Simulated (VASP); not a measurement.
# W16N (a cell with a defect) in VASP: a series of runs

Runs on W16N (a cell with a defect). Level: PBE. Tasks: single point.

Everything below comes from runs of VASP 6.6.1. Logs are shortened: lines on timing, memory, paths and dates and some standing lists are left out, and cuts for length are marked.

## (1) The cell of the first run

The cell holds a defect, 17 atoms: a = 6.320 Å, b = 6.320 Å, c = 6.320 Å, α = 90.00°, β = 90.00°, γ = 90.00°.

## (2) Single point, PBE

File INCAR:

```
ALGO = Normal ; EDIFF = 1E-6
ENCUT = 520 ; GGA = PE
ISIF = 2 ; ISMEAR = 0
KPAR = 2 ; LASPH = True
LCHARG = True ; LREAL = Auto
LVHAR = True ; LWAVE = False
NBANDS = 128 ; NELM = 80
PREC = Accurate ; SIGMA = 0.1
```

File KPOINTS:

```
k-points
0
Gamma
  3 3 3
```

File POSCAR:

```
W16N
1.0
    6.3200000000      0.0000000000      0.0000000000
    0.0000000000      6.3200000000      0.0000000000
    0.0000000000      0.0000000000      6.3200000000
W N
16 1
Direct
    0.0037061709     -0.0040979430     -0.0424449367
    0.5053018987     -0.0002636076     -0.0010664557
    0.0048748418      0.5017393987     -0.0013001582
    0.0036280063     -0.0041841772      0.5423118671
    0.2595753165      0.2561745253      0.2499378165
    0.5050851266      0.5013957278      0.0027623418
    0.5052859177     -0.0002675633      0.5009419304
    0.7537196203      0.2535232595      0.2499392405
    0.0048726266      0.5017186709      0.5011751582
    0.2548268987      0.7504250000      0.2499401899
    0.2611245253      0.2545156646      0.7499071203
    0.5050905063      0.5014031646      0.4970835443
    0.7528256329      0.7478175633      0.2499373418
    0.7478455696      0.2551389241      0.7499333861
    0.2629033228      0.7399036392      0.7499376582
    0.7461023734      0.7391549051      0.7499634494
    0.0114096519      0.0355379747      0.2499629747
```

Potentials or basis: VASP PAW PBE potentials, release 64 (W_sv, N).

On the command line:

```sh
$ cat potpaw_PBE.64/W_sv/POTCAR potpaw_PBE.64/N/POTCAR > POTCAR
$ mpirun -np 2 vasp_std > vasp.out
```

OUTCAR:

```text
EDIFF = 1E-6
   ENCUT = 520
   GGA = PE
   ISIF = 2
   ISMEAR = 0
   LASPH = True
   LREAL = Auto
   NELM = 80
   PREC = Accurate

 ion  position               nearest neighbor table
   1  0.004  0.996  0.958-  17 1.87   4 2.62  16 2.65  14 2.65  15 2.65  11 2.65  10 2.89  13 2.90
                             8 2.93   5 2.96   3 3.13   2 3.16   2 3.18   3 3.21
   2  0.505  1.000  0.999-  14 2.73  11 2.73  13 2.74  16 2.74  10 2.74  15 2.74   8 2.75   5 2.75
                             7 3.15   6 3.15   1 3.16   6 3.17   7 3.17   1 3.18
   3  0.005  0.502  0.999-  15 2.72  16 2.72  13 2.73  10 2.74   8 2.74   5 2.74  11 2.75  14 2.75
                             1 3.13   9 3.14   6 3.16   6 3.16   9 3.18   1 3.21
   4  0.004  0.996  0.542-  17 1.87   1 2.62  16 2.65  14 2.65  15 2.65  11 2.65  10 2.89  13 2.90
                             8 2.93   5 2.96   9 3.13   7 3.16   7 3.18   9 3.21
   5  0.260  0.256  0.250-  17 2.10  12 2.69   6 2.69   9 2.74   3 2.74   7 2.75   2 2.75   1 2.96
                             4 2.96   8 3.12  10 3.12  11 3.16  11 3.16  10 3.20   8 3.20
   6  0.505  0.501  0.003-  16 2.67  15 2.68   5 2.69  13 2.71  14 2.71   8 2.71  11 2.71  10 2.72
                            12 3.12   2 3.15   3 3.16   3 3.16   2 3.17  12 3.20
   7  0.505  1.000  0.501-  14 2.73  11 2.73  13 2.74  10 2.74  16 2.74  15 2.74   8 2.75   5 2.75
                             2 3.15  12 3.15   4 3.16  12 3.17   2 3.17   4 3.18
   8  0.754  0.254  0.250-  17 2.13  12 2.71   6 2.71   9 2.74   3 2.74   2 2.75   7 2.75   4 2.93
                             1 2.93   5 3.12  13 3.12  14 3.16  14 3.16  13 3.20   5 3.20
   9  0.005  0.502  0.501-  15 2.72  16 2.72  13 2.73  10 2.74   8 2.74   5 2.74  11 2.74  14 2.75
                             4 3.13   3 3.14  12 3.16  12 3.16   3 3.18   4 3.21
  10  0.255  0.750  0.250-  17 2.37  12 2.72   6 2.72   3 2.74   9 2.74   7 2.74   2 2.74   4 2.89
                             1 2.89   5 3.12  13 3.15  15 3.16  15 3.16  13 3.17   5 3.20
  11  0.261  0.255  0.750-   1 2.65   4 2.65  12 2.71   6 2.71   7 2.73   2 2.73   9 2.74   3 2.75
                            15 3.07  14 3.08   5 3.16   5 3.16  14 3.24  15 3.25
  12  0.505  0.501  0.497-  16 2.67  15 2.68   5 2.69  13 2.70  14 2.71   8 2.71  11 2.71  10 2.72
                             6 3.12   7 3.15   9 3.16   9 3.16   7 3.17   6 3.20
  13  0.753  0.748  0.250-  17 2.44  12 2.70   6 2.71   3 2.73   9 2.73   2 2.74   7 2.74   4 2.90
                             1 2.90   8 3.12  10 3.15  16 3.16  16 3.16  10 3.17   8 3.20
  14  0.748  0.255  0.750-   1 2.65   4 2.65   6 2.71  12 2.71   2 2.73   7 2.73   9 2.75   3 2.75
                            16 3.06  11 3.08   8 3.16   8 3.16  11 3.24  16 3.26
  15  0.263  0.740  0.750-   4 2.65   1 2.65   6 2.68  12 2.68   3 2.72   9 2.72   7 2.74   2 2.74
                            16 3.05  11 3.07  10 3.16  10 3.16  11 3.25  16 3.27
  16  0.746  0.739  0.750-   4 2.65   1 2.65   6 2.67  12 2.67   3 2.72   9 2.72   2 2.74   7 2.74
                            15 3.05  14 3.06  13 3.16  13 3.16  14 3.26  15 3.27
  17  0.011  0.036  0.250-   4 1.87   1 1.87   5 2.10   8 2.13  10 2.37  13 2.44

  LATTYP: Found a simple cubic cell.
 ALAT       =     6.3200000000

  Lattice vectors:

 A1 = (   6.3200000000,   0.0000000000,   0.0000000000)
 A2 = (   0.0000000000,   6.3200000000,   0.0000000000)
 A3 = (   0.0000000000,   0.0000000000,   6.3200000000)

Analysis of symmetry for initial positions (statically):
=====================================================================
 Subroutine PRICEL returns:
 Original cell was already a primitive cell.

 Routine SETGRP: Setting up the symmetry group for a
 simple cubic supercell.

 Subroutine GETGRP returns: Found  1 space group operations
 (whereof  1 operations were pure point group operations)
 out of a pool of 48 trial point group operations.

The static configuration has the point symmetry C_1 .

Analysis of symmetry for dynamics (positions and initial velocities):
=====================================================================
 Subroutine PRICEL returns:
 Original cell was already a primitive cell.

 Routine SETGRP: Setting up the symmetry group for a
 simple cubic supercell.

 Subroutine GETGRP returns: Found  1 space group operations
 (whereof  1 operations were pure point group operations)
 out of a pool of 48 trial point group operations.

The dynamic configuration has the point symmetry C_1 .

 Subroutine INISYM returns: Found  1 space group operations
 (whereof  1 operations are pure point group operations),
 and found     1 'primitive' translations

----------------------------------------------------------------------------------------

                                     Primitive cell

  volume of cell :     252.4360

  direct lattice vectors                    reciprocal lattice vectors
[... 86 lines left out ...]
   LSORBIT =      F    spin-orbit coupling
   LASPH  =      T    aspherical Exc in radial PAW
   ENCUT  =  520.0 eV  38.22 Ry    6.18 a.u.  11.75 11.75 11.75*2*pi/ulx,y,z
   NELM   =     80;   NELMIN=  2; NELMDL= -5     # of ELM steps
   EDIFF  = 0.1E-05   stopping-criterion for ELM
   LREAL  =      T    real-space projection
   EDIFFG = 0.1E-04   stopping-criterion for IOM
   NSW    =      0    number of steps for IOM
   IBRION =     -1    ionic relax: 0-MD 1-quasi-New 2-CG
   NFREE  =      0    steps in history (QN), initial steepest desc. (CG)
   ISIF   =      2    stress and relaxation
   ISYM   =      2    0-nonsym 1-usesym 2-fastsym
   POTIM  = 0.5000    time-step for ionic-motion
   TEBEG  =    0.0;   TEEND  =   0.0 temperature during run
   PSTRESS=    0.0 pullay stress
   NELECT =     229.0000    total number of electrons
   NUPDOWN=      -1.0000    fix difference up-down
   EMIN   =  10.00;   EMAX   =-10.00  energy-range for DOS
   EFERMI =   0.00;   METHOD = LEGACY
   ISMEAR =     0;   SIGMA  =   0.10  broadening in eV -4-tet -1-fermi 0-gaus
   EFERMI_NEDOS =   21; number of points for ismear=-14 and -15
   IALGO  =     38    algorithm
   IMIX   =      4    mixing-type and parameters
     AMIX     =   0.40;   BMIX     =  1.00
     AMIX_MAG =   1.60;   BMIX_MAG =  1.00
  volume/ion in A,a.u.               =      14.85       100.21
  Fermi-wavevector in a.u.,A,eV,Ry     =   1.584782  2.994804 34.171502  2.511535
  Thomas-Fermi vector in A             =   2.684347
   LORBIT       =      0    0 simple, 1 ext, 2 COOP (PROOUT), +10 PAW based schemes
   GGA     = PE    functional components
   LHFCALC =     F    Hartree Fock is set to
   AEXX    =    0.0000 exact exchange contribution
   IVDW    =     0    specifies the selected vdW correction
   LEPSILON=     F    determine dielectric tensor
   LRPA    =     F    only Hartree local field effects (RPA)
 non-spin polarized calculation
 Gauss-broadening in eV      SIGMA  =   0.10
  energy-cutoff  :      520.00
  volume of cell :      252.44
 maximum number of plane-waves:      6859
   NGX = 23   NGY = 23   NGZ = 23

 number of electron     228.9999993 magnetization

 Free energy of the ion-electron system (eV)
  ---------------------------------------------------
  ext. energy  EPLUGINS =         0.00000000
  ---------------------------------------------------
  free energy    TOTEN  =      -213.09425266 eV

  energy without entropy =     -213.04788469  energy(sigma->0) =     -213.07106867

 E-fermi :  11.9461     XC(G=0): -13.7790

 val. band max:       11.9313888426   @ k =   0.3333   0.0000   0.0000
 cond. band min:      11.9462170737   @ k =  -0.3333   0.3333   0.0000
 fundamental gap:      0.0148282311
 Fermi energy:        11.9460924044

 k-point     1 :       0.0000    0.0000    0.0000
  band No.  band energies     occupation
      1     -62.4365      2.00000
      2     -62.4073      2.00000
      3     -62.3831      2.00000
      4     -62.3500      2.00000
      5     -62.3338      2.00000
      6     -62.2835      2.00000
[... 118 lines left out ...]
    125      13.4529      0.00000
    126      13.5717      0.00000

 k-point     2 :       0.3333    0.0000    0.0000
  band No.  band energies     occupation
      1     -62.4302      2.00000
      2     -62.4127      2.00000
      3     -62.3813      2.00000
      4     -62.3532      2.00000
      5     -62.3330      2.00000
      6     -62.2834      2.00000
[... 1666 lines left out ...]
    125      13.7069      0.00000
    126      13.8942      0.00000
 [bands above 126 left out]

------------------------ aborting loop because EDIFF is reached ----------------------------------------

  FORCE on cell =-STRESS in cart. coord.  units (eV):
  Direction    XX          YY          ZZ          XY          YZ          ZX
  --------------------------------------------------------------------------------------
  -------------------------------------------------------------------------------------
  Total       23.0208951     22.8598396     42.8007904      0.4655575     -0.0061766     -0.0044620
  in kB      146.1105425    145.0883448    271.6508929      2.9548313     -0.0392021     -0.0283199
  external PRESSURE =     187.6165934 kB  Pullay stress =       0.0000000 kB

 VOLUME and BASIS-vectors are now :
 -----------------------------------------------------------------------------
  energy-cutoff  :      520.00
  volume of cell :      252.44
      direct lattice vectors                 reciprocal lattice vectors
     6.320000000  0.000000000  0.000000000     0.158227848  0.000000000  0.000000000
     0.000000000  6.320000000  0.000000000     0.000000000  0.158227848  0.000000000
     0.000000000  0.000000000  6.320000000     0.000000000  0.000000000  0.158227848

 POSITION                                       TOTAL-FORCE (eV/Angst)
 -----------------------------------------------------------------------------------
      0.02342      6.29410      6.05175         0.065070      0.251215     -0.356485
      3.19351      6.31833      6.31326        -0.005781      0.051438     -0.011502
      0.03081      3.17099      6.31178         0.014525     -0.007593     -0.009059
      0.02293      6.29356      3.42741         0.069544      0.255610      0.365229
      1.64052      1.61902      1.57961        -0.119912     -0.043583     -0.000301
      3.19214      3.16882      0.01746        -0.001632     -0.049926      0.083454
[... 9 lines left out ...]
      4.71537      4.67146      4.73977        -0.066456      0.055600     -0.001070
      0.07211      0.22460      1.57977        -0.155238     -1.265390     -0.008375
 -----------------------------------------------------------------------------------
    total drift:                               -0.013974     -0.005620     -0.000086

  FREE ENERGIE OF THE ION-ELECTRON SYSTEM (eV)
  ---------------------------------------------------
  free  energy   TOTEN  =      -213.0942526565 eV

  energy  without entropy=     -213.0478846909  energy(sigma->0) =     -213.07106867
```

Wall time 8.3 min (2 MPI ranks of Intel Xeon Platinum 8488C (Sapphire Rapids), shared host); peak memory 0.5 GiB.

What came out:

```yaml
Free_energy: -213.0943 eV
Pressure: 18.8 GPa
Largest_force: 1.275 eV/Å
Band_gap_on_the_k_mesh: zero (an odd number of electrons rules out a gap without spin polarisation)
```

Forces in eV/Å, atoms in the order of the input:
```
W    0.065  0.251 -0.356
W   -0.006  0.051 -0.012
W    0.015 -0.008 -0.009
W    0.070  0.256  0.365
W   -0.120 -0.044  0.000
W   -0.002 -0.050  0.083
W   -0.004  0.051  0.011
W    0.073  0.017 -0.001
W    0.014 -0.006  0.009
W    0.015  0.160  0.000
W    0.084  0.185  0.001
W   -0.001 -0.050 -0.081
W    0.036  0.177 -0.001
W   -0.073  0.170  0.000
W    0.056  0.048  0.000
W   -0.066  0.056 -0.001
N   -0.155 -1.265 -0.008
```

Levels at points of the mesh, in eV from the Fermi level:
| k point | band 113 | band 114 | band 115 | band 116 | band 117 | band 118 |
| --- | --- | --- | --- | --- | --- | --- |
| (0.00, 0.00, 0.00) | -0.56 | -0.26 | 0.32 | 0.38 | 0.49 | 0.50 |

Caveat: spin-orbit coupling is left out, which moves the levels of the heavy elements.

## (3) Single point, PBE

File INCAR:

```
PREC     = Accurate       # precision mode
ENCUT    = 520            # plane-wave cutoff, eV
EDIFF    = 1E-7           # SCF threshold, eV
ISMEAR   = 0              # smearing method
SIGMA    = 0.1            # smearing width, eV
LREAL    = Auto         
LASPH    = True           # aspherical terms in the spheres
NELM     = 100            # most SCF steps
ALGO     = Normal         # electronic algorithm
ISIF     = 2              # what is computed and relaxed
LWAVE    = False          # write WAVECAR
LCHARG   = True           # write CHGCAR
GGA      = PE             # functional
LVHAR    = True         
NBANDS   = 128            # bands
KPAR     = 2
```

File KPOINTS:

```
regular mesh
0
Gamma
  3 3 3
```

File POSCAR:

```
W16N
1.0
    6.3200000000      0.0000000000      0.0000000000
    0.0000000000      6.3200000000      0.0000000000
    0.0000000000      0.0000000000      6.3200000000
W N
16 1
Direct
    0.0000712025     -0.0089979430     -0.0354825949
    0.5035756329      0.0005465190     -0.0006068038
    0.0027104430      0.5040520570     -0.0009131329
   -0.0000281646     -0.0091259494      0.5356420886
    0.2618384494      0.2602115506      0.2500765823
    0.5033319620      0.5047981013      0.0010026899
    0.5035496835      0.0005471519      0.5007830696
    0.7488471519      0.2557137658      0.2500827532
    0.0027137658      0.5040180380      0.5010912975
    0.2526284810      0.7479647152      0.2500887658
    0.2570954114      0.2518756329      0.7500610759
    0.5033373418      0.5048055380      0.4991200949
    0.7497984177      0.7450876582      0.2500892405
    0.7476443038      0.2528083861      0.7500819620
    0.2595420886      0.7405648734      0.7500879747
    0.7456599684      0.7396033228      0.7501181962
    0.0135606013      0.0708110759      0.2501140823
```

Potentials or basis: VASP PAW PBE potentials, release 64 (W_sv, N).

On the command line:

```sh
$ cat potpaw_PBE.64/W_sv/POTCAR potpaw_PBE.64/N/POTCAR > POTCAR
$ mpirun -np 2 vasp_std > vasp.out
```

Run time: 7.3 min. Hardware: 2 MPI ranks of Intel Xeon Platinum 8488C (Sapphire Rapids), shared host; peak memory 0.49 GiB.

It converged, with:

* Free energy: -212.8408 eV
* Pressure: 19.5 GPa
* Largest force: 0.682 eV/Å
* Band gap on the k mesh: zero (an odd number of electrons rules out a gap without spin polarisation)

Forces on the atoms (eV/Å):
```
W   -0.069  0.004 -0.243
W    0.008  0.046  0.015
W   -0.005  0.024 -0.003
W   -0.064  0.009  0.247
W   -0.107  0.180  0.000
W    0.007 -0.006  0.053
W    0.009  0.045 -0.015
W    0.198  0.063  0.000
W   -0.006  0.026  0.003
W   -0.041  0.086 -0.001
W    0.003  0.062  0.000
W    0.007 -0.006 -0.050
W   -0.054  0.025 -0.001
W   -0.051  0.081  0.000
W    0.028  0.017  0.000
W   -0.073 -0.005 -0.001
N    0.210 -0.649 -0.004
```

Stress tensor (GPa, compression positive):
```
16.17  1.02  0.00
 1.02 17.32 -0.01
 0.00 -0.01 25.04
```

Levels at points of the mesh, in eV from the Fermi level:
| k point | band 111 | band 112 | band 113 | band 114 | band 115 | band 116 | band 117 | band 118 |
| --- | --- | --- | --- | --- | --- | --- | --- | --- |
| (0.00, 0.00, 0.00) | -0.59 | -0.56 | -0.52 | 0.07 | 0.26 | 0.43 | 0.54 | 0.60 |

Caveat: spin-orbit coupling is left out, which moves the levels of the heavy elements.

## (4) Single point, PBE

File INCAR:

```
SYSTEM = W16N
ALGO     = Normal         ! electronic algorithm
EDIFF    = 1E-7           ! SCF threshold, eV
ENCUT    = 520            ! plane-wave cutoff, eV
GGA      = PE             ! functional
ISIF     = 2              ! what is computed and relaxed
ISMEAR   = 0              ! smearing method
KPAR     = 2            
LASPH    = .TRUE.         ! aspherical terms in the spheres
LCHARG   = .TRUE.         ! write CHGCAR
LREAL    = Auto         
LVHAR    = .TRUE.       
LWAVE    = .FALSE.        ! write WAVECAR
NBANDS   = 128            ! bands
NELM     = 60             ! most SCF steps
PREC     = Accurate       ! precision mode
SIGMA    = 0.1            ! smearing width, eV
```

File KPOINTS:

```
k-points
0
G
  3 3 3
  0 0 0
```

File POSCAR:

```
W16N
1.0
    6.3200000000      0.0000000000      0.0000000000
    0.0000000000      6.3200000000      0.0000000000
    0.0000000000      0.0000000000      6.3200000000
W N
16 1
Direct
    0.0013621835     -0.0085674051     -0.0289340190
    0.5013955696      0.0004713608     -0.0012071203
    0.0013537975      0.5047988924     -0.0005647152
    0.0013343354     -0.0086585443      0.5294430380
    0.2682835443      0.2562593354      0.2502090190
    0.5013534810      0.5068985759     -0.0009254747
    0.5013871835      0.0004653481      0.5016672468
    0.7345693038      0.2563058544      0.2502107595
    0.0013553797      0.5047996835      0.5010237342
    0.2525425633      0.7461357595      0.2502375000
    0.2549205696      0.2512875000      0.7502348101
    0.5013542722      0.5068895570      0.5013591772
    0.7502816456      0.7461425633      0.2502303797
    0.7479080696      0.2512827532      0.7502381329
    0.2562129747      0.7417406646      0.7502530063
    0.7465180380      0.7417093354      0.7502539557
    0.0014427215      0.1029726266      0.2502226266
```

On the command line:

```sh
$ cat potpaw_PBE.64/W_sv/POTCAR potpaw_PBE.64/N/POTCAR > POTCAR
$ mpirun -np 2 vasp_std > vasp.out
```

Run time: 11 min. Hardware: 2 MPI ranks of Intel Xeon Platinum 8488C (Sapphire Rapids), shared host; peak memory 0.49 GiB.

Results (log left out):

```yaml
Free_energy: -212.6949 eV
Pressure: 20.0 GPa
Largest_force: 0.118 eV/Å
Band_gap_on_the_k_mesh: zero (an odd number of electrons rules out a gap without spin polarisation)
```

Forces on the atoms (eV/Å):
```
W    0.002 -0.045 -0.110
W    0.000 -0.006 -0.001
W    0.005 -0.006  0.003
W    0.004 -0.032  0.094
W    0.081  0.052  0.002
W    0.004 -0.006  0.007
W    0.000 -0.004  0.001
W   -0.085  0.047  0.002
W    0.005 -0.008 -0.001
W   -0.006  0.005 -0.001
W   -0.004  0.008 -0.002
W    0.003 -0.005 -0.004
W   -0.002  0.003  0.000
W   -0.005  0.009 -0.002
W    0.001  0.000 -0.003
W   -0.001  0.004 -0.001
N   -0.003 -0.017  0.014
```

Stress tensor (GPa, compression positive):
```
19.20  0.00  0.00
 0.00 17.79  0.01
 0.00  0.01 23.00
```

Levels at points of the mesh, in eV from the Fermi level:
```csv
k point,band 113,band 114,band 115,band 116,band 117,band 118
"(0.00, 0.00, 0.00)",-0.36,0.14,0.36,0.47,0.63,0.69
```

Caveat: spin-orbit coupling is left out, which moves the levels of the heavy elements.

## (5) The runs side by side

| cell | gap on the mesh (eV) | pressure (GPa) | largest force (eV/Å) |
| --- | --- | --- | --- |
| as given, atomic positions A | none | 18.8 | 1.27 |
| as given, atomic positions B | none | 19.5 | 0.68 |
| as given, atomic positions C | none | 20.0 | 0.12 |

Alike in all rows: task single point; level PBE; potentials or basis VASP PAW PBE potentials, release 64 (W_sv, N); no spin polarisation; k mesh 3 × 3 × 3; cutoff (eV) 520; smearing gaussian 0.1 eV.

Caveats: spin-orbit coupling is left out, which moves the levels of the heavy elements.

Absolute energies hang on the potentials; compare differences alone.

The gap in the log of VASP goes by the Fermi energy; the results here count the filled bands.